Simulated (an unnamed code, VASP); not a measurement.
**One calculation of NbWS4, two programs**

INCAR

```
ALGO = Normal
EDIFF = 1E-7
EDIFFG = -0.08
ENCUT = 500
GGA = PE
GGA_COMPAT = False
IBRION = 2
ISIF = 3
ISMEAR = 0
LASPH = True
LCHARG = False
LREAL = False
LWAVE = False
NELM = 120
NELMIN = 4
NSW = 36
PREC = Accurate
SIGMA = 0.15
```

The input KPOINTS:

```
k-points
0
Gamma
  4 4 1
```

File POSCAR:

```
NbWS4
1.0
    3.2500000000      0.0000000000      0.0000000000
   -1.6250000000      2.8145825600      0.0000000000
    0.0000000000      0.0000000000     13.3000000000
Nb W S
1 1 4
Direct
    0.3333333300      0.6666666700      0.0000000000
    0.6666666700      0.3333333300      0.5000000000
    0.6666666700      0.3333333300      0.1180000000
    0.6666666700      0.3333333300      0.8820000000
    0.3333333300      0.6666666700      0.3820000000
    0.3333333300      0.6666666700      0.6180000000
```

Input for the unnamed code:

```yaml
crystal:
  lattice:
    - [3.25, 0.0, 0.0]
    - [-1.625, 2.81458256, 0.0]
    - [0.0, 0.0, 13.3]
  atoms:
    - { symbol: Nb, position: [0.33333333, 0.66666667, 0.0] }
    - { symbol: W, position: [0.66666667, 0.33333333, 0.5] }
    - { symbol: S, position: [0.66666667, 0.33333333, 0.118] }
    - { symbol: S, position: [0.66666667, 0.33333333, 0.882] }
    - { symbol: S, position: [0.33333333, 0.66666667, 0.382] }
    - { symbol: S, position: [0.33333333, 0.66666667, 0.618] }
basis:
  ecutwfc: 420
kpoints:
  mp_grid: { grid: [4, 4, 1] }
hamiltonian:
  xc: pbe
scf:
  occupations: { method: gaussian, width: 0.15 }
  lower_state_search: "off"
output:
  forces: true
  stress: true
  eigenvalues: true
relax:
  adjacent_minimum: "off"
  f_tol: 0.08
  max_steps: 16
  cell: { stress_tol: 0.8 }
```

Alike in both runs: task relaxation of cell and atoms; functional PBE; k mesh 4 × 4 × 1; occupations gaussian, width 0.15 eV; no spin polarisation.

|  | VASP | unnamed code |
| --- | --- | --- |
| version | VASP 6.6.1 | unnamed code |
| potentials or method | VASP PAW PBE potentials, release 64 (Nb_sv, W_sv, S) | scalar-relativistic, plane waves, PAW |
| plane-wave cutoff (eV) | 500 | 420 |
| valence electrons in the cell | 51 | 51 |

The unnamed code gave:

| Item | Value |
| --- | --- |
| gap on the k mesh at the Fermi level, each at its own relaxed structure (eV) | none |
| relaxed volume (Å³/atom) | 20.97 |
| relaxed length of the cell vector where the two differ most in proportion (Å) | 13.661 |

Problem. What did VASP give for the same quantities?

Solution. gap on the k mesh at the Fermi level, each at its own relaxed structure (eV): none; relaxed volume (Å³/atom): 20.45; relaxed length of the cell vector where the two differ most in proportion (Å): 13.335.

A gap of «none» marks a metal or a gap that the smearing closes.

The k mesh is coarse, so the values compare programs but aren't converged. Spin-orbit coupling is off throughout.

Cost of the runs:

- unnamed code: 31 s of wall time on 1 thread of an Intel Xeon at 2.5 GHz (Skylake/Cascade Lake), started by `dft run input.yaml --threads 1 --pin off --max-ram 2560MiB --backend cpu --events-out ev --progress --plain --runs-dir out`.

Each run was timed once on a host shared with other jobs, which can slow it. The unnamed code's time covers its whole relaxation, of 5 steps. The unnamed code was a development build. These times show the scale of the cost.
